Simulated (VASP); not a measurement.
Set up this calculation in VASP 6.6.1, as the native input.

- Task: single point
- Functional: PBE
- Potentials or basis: VASP PAW PBE potentials, release 64 (Ag)
- Cutoff: 520 eV
- k mesh: 20 × 20 × 20
- Occupations: gaussian, width 0.15 eV
- Spin: no spin polarisation
- Dipole correction: no
- Further INCAR settings: ALGO = Normal; EDIFF = 1e-06; NBANDS = 12

The structure of Ag lies in POSCAR:

```
Ag
1.0
    0.0000000000      2.0124535000      2.0124535000
    2.0124535000      0.0000000000      2.0124535000
    2.0124535000      2.0124535000      0.0000000000
Ag
1
Direct
    0.0000000000      0.0000000000      0.0000000000
```

This cell differs from its parent crystal: strain -0.015 along x and y, -0.015 along z.

The input as run:

INCAR

```
SYSTEM = Ag
PREC     = Accurate       ! precision mode
ENCUT    = 520            ! plane-wave cutoff, eV
EDIFF    = 1E-6           ! SCF threshold, eV
ISMEAR   = 0              ! smearing method
SIGMA    = 0.15           ! smearing width, eV
LREAL    = .False.        ! projectors in reciprocal space
LASPH    = .True.         ! aspherical terms in the spheres
NELM     = 100            ! most SCF steps
ALGO     = Normal         ! electronic algorithm
ISIF     = 2              ! what is computed and relaxed
LWAVE    = .False.        ! write WAVECAR
LCHARG   = .False.        ! write CHGCAR
GGA      = PE             ! functional
NBANDS   = 12             ! bands
```

KPOINTS

```
Automatic mesh
0
Gamma
  20 20 20
  0 0 0
```

Potentials or basis: VASP PAW PBE potentials, release 64 (Ag).

Launch:

```bash
$ cat potpaw_PBE.64/Ag/POTCAR > POTCAR
$ mpirun -np 1 vasp_std > vasp.out
```

Results of the run:

The pressure is 10.5 GPa. The band gap on the k mesh is zero (an odd number of electrons rules out a gap without spin polarisation).

Caveat: the cell differs from its parent crystal (strain -0.015 along x and y, -0.015 along z); the cell stands under pressure.

Wall time 25 s on 1 thread of Intel(R) Xeon(R) Platinum 8488C (Sapphire Rapids) (shared host), peak memory 0.17 GiB.
